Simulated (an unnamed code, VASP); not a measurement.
# GdRe in VASP and in the unnamed code

The input INCAR:

```
SYSTEM = GdRe
ALGO     = All            ! electronic algorithm
EDIFF    = 1E-6           ! SCF threshold, eV
ENCUT    = 690            ! plane-wave cutoff, eV
GGA      = PE             ! functional
GGA_COMPAT= .FALSE.      
ISEARCH  = 1            
ISIF     = 2              ! what is computed and relaxed
ISMEAR   = 0              ! smearing method
ISPIN    = 2              ! spin polarisation
KPAR     = 4            
LASPH    = .TRUE.         ! aspherical terms in the spheres
LCHARG   = .TRUE.         ! write CHGCAR
LDAU     = .TRUE.         ! DFT+U
LDAUJ    = 0 0          
LDAUL    = 3 -1           ! shell
LDAUPRINT= 1            
LDAUTYPE = 2            
LDAUU    = 6 0            ! U, eV
LMAXMIX  = 6              ! l up to which the mixer works
LORBIT   = 11             ! projections on sites
LREAL    = .FALSE.        ! projectors in reciprocal space
LVHAR    = .TRUE.       
LWAVE    = .FALSE.        ! write WAVECAR
MAGMOM   = 7.77 -0.26     ! initial moments
NBANDS   = 24             ! bands
NELM     = 300            ! most SCF steps
PREC     = Accurate       ! precision mode
SIGMA    = 0.05           ! smearing width, eV
```

The input KPOINTS:

```
k-points
0
G
  8 8 8
  0 0 0
```

The input POSCAR:

```
GdRe
1.0
    3.4104403042      0.0000000000      0.0000000000
    0.0000000000      3.4104403042      0.0000000000
    0.0000000000      0.0000000000      3.4104403042
Gd Re
1 1
Direct
    0.0000000000      0.0000000000      0.0000000000
    0.5000000000      0.5000000000      0.5000000000
```

Input for the unnamed code:

```yaml
crystal:
  lattice:
    - [3.4104403042, 0.0, 0.0]
    - [0.0, 3.4104403042, 0.0]
    - [0.0, 0.0, 3.4104403042]
  atoms:
    - { symbol: Gd, position: [0.0, 0.0, 0.0], spin: 7.78 }
    - { symbol: Re, position: [0.5, 0.5, 0.5] }
basis:
  ecutwfc: 420
  ecutrho_ratio: 4
kpoints:
  mp_grid: { grid: [8, 8, 8] }
hamiltonian:
  xc: pbe
  hubbard:
    sites:
      - { species: Gd, l: f, u_eff: 6.0, starting_ns: start.occupation_matrices }
    ns_hold: { iters: 6 }
scf:
  occupations: { method: gaussian, width: 0.05 }
  lower_state_search: "off"
output:
  forces: true
  stress: true
  eigenvalues: true
  populations: true
  hubbard: { sites: [{ species: Gd, l: f }] }
magnetization:
  spin_polarized: true
```

Alike in both runs: task single point; functional PBE; k mesh 8 × 8 × 8; occupations gaussian, width 0.05 eV; collinear spin; Hubbard terms Gd f U = 6.0 eV.

|  | VASP | unnamed code |
| --- | --- | --- |
| version | VASP 6.6.1 | unnamed code |
| potentials or method | VASP PAW PBE potentials, release 64 (Gd, Re) | scalar-relativistic, plane waves, PAW |
| plane-wave cutoff (eV) | 690 | 420 |
| valence electrons in the cell | 25 | 33 |

VASP gave:

| Property | Result |
| --- | --- |
| gap on the k mesh at the Fermi level (eV) | none |
| pressure (GPa) | 7.5 |
| net moment per atom (μB) | 3.50 |
| size of the moment on the site where the two differ most (μB) | 6.92 |

Which values does the unnamed code return?

gap on the k mesh at the Fermi level (eV): none; pressure (GPa): 7.1; net moment per atom (μB): 3.49; size of the moment on the site where the two differ most (μB): 7.07.

Site moments also hang on the region over which each program counts them. The programs project onto different local orbitals, so the same U acts differently, and such runs can settle in different states. A gap of «none» marks a metal or a gap that the smearing closes. VASP's potentials hold 25 valence electrons a cell and the unnamed code's 33, so a difference there can come from the potentials and not from the codes. The unnamed code's warnings: filled band counts differ across k points.

Neither program's run includes spin-orbit coupling.

Cost of the runs:

- unnamed code: 4.5 s of wall time on 2 threads of an Arm Neoverse V2, started by `dft run input.yaml --threads 2 --pin off --max-ram 2662MiB --backend cpu --events-out ev --progress --plain --runs-dir out`.

Each run was timed once on a shared host, so it is rough. A time includes anything else that the run computed. The unnamed code was a development build.
